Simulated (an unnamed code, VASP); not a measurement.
# One calculation of Cs4I, two programs

File INCAR:

```
ALGO     = Fast           # electronic algorithm
EDIFF    = 1E-6           # SCF threshold, eV
ENCUT    = 520            # plane-wave cutoff, eV
GGA      = PE             # functional
ISIF     = 2              # what is computed and relaxed
ISMEAR   = 0              # smearing method
LASPH    = T              # aspherical terms in the spheres
LCHARG   = F              # write CHGCAR
LREAL    = F              # projectors in reciprocal space
LWAVE    = F              # write WAVECAR
NBANDS   = 30             # bands
NELM     = 100            # most SCF steps
PREC     = Accurate       # precision mode
SIGMA    = 0.1            # smearing width, eV
```

Contents of KPOINTS:

```
k-points
0
Gamma
  6 6 6
```

File POSCAR:

```
Cs4I
1.0
    7.6740597720      0.0000000000      0.0000000000
    0.0000000000      7.6740597720      0.0000000000
    0.0000000000      0.0000000000      7.6740597720
Cs I
4 1
Direct
    0.5000000000      0.5000000000      0.5000000000
    0.5000000000      0.0000000000      0.0000000000
    0.0000000000      0.5000000000      0.0000000000
    0.0000000000      0.0000000000      0.5000000000
    0.0000000000      0.0000000000      0.0000000000
```

Input for the unnamed code:

```yaml
crystal:
  lattice:
    - [7.674059772, 0.0, 0.0]
    - [0.0, 7.674059772, 0.0]
    - [0.0, 0.0, 7.674059772]
  atoms:
    - { symbol: Cs, position: [0.5, 0.5, 0.5] }
    - { symbol: Cs, position: [0.5, 0.0, 0.0] }
    - { symbol: Cs, position: [0.0, 0.5, 0.0] }
    - { symbol: Cs, position: [0.0, 0.0, 0.5] }
    - { symbol: I, position: [0.0, 0.0, 0.0] }
basis:
  ecutwfc: 420
kpoints:
  mp_grid: { grid: [6, 6, 6] }
hamiltonian:
  xc: pbe
scf:
  occupations: { method: gaussian, width: 0.1 }
output:
  forces: true
  stress: true
  eigenvalues: true
  write_density: true
  write_potential: true
  elf: true
  volumetric_format: npy
```

Alike in both runs: task single point; functional PBE; k mesh 6 × 6 × 6; occupations gaussian, width 0.1 eV; no spin polarisation.

|  | VASP | unnamed code |
| --- | --- | --- |
| version | VASP 6.6.1 | unnamed code |
| potentials or method | VASP PAW PBE potentials, release 64 (Cs_sv, I) | scalar-relativistic, plane waves, PAW |
| plane-wave cutoff (eV) | 520 | 420 |
| valence electrons in the cell | 43 | 53 |

```csv
,VASP,unnamed code,unnamed code less VASP
gap on the k mesh at the Fermi level (eV),none,none,-
pressure (GPa),0.3,0.3,0.00
```

A gap of «none» marks a metal or a gap that the smearing closes. The functional is the same, so the differences come from potentials, cutoffs and numerics. VASP's potentials hold 43 valence electrons a cell and the unnamed code's 53, so a difference there can come from the potentials and not from the codes.

Neither program's run includes spin-orbit coupling.

Cost of the runs:

- unnamed code: 25 s of wall time on 1 thread of an Intel Xeon Platinum 8259CL (Skylake/Cascade Lake), started by `dft run input.yaml --threads 1 --pin off --max-ram 2048MiB --backend cpu --events-out ev --progress --plain --runs-dir out`.

Each time is that of a single run on a host shared with other jobs, which can slow it. A run may also have computed things that aren't shown. The unnamed code was a development build. These times show the scale of the cost.
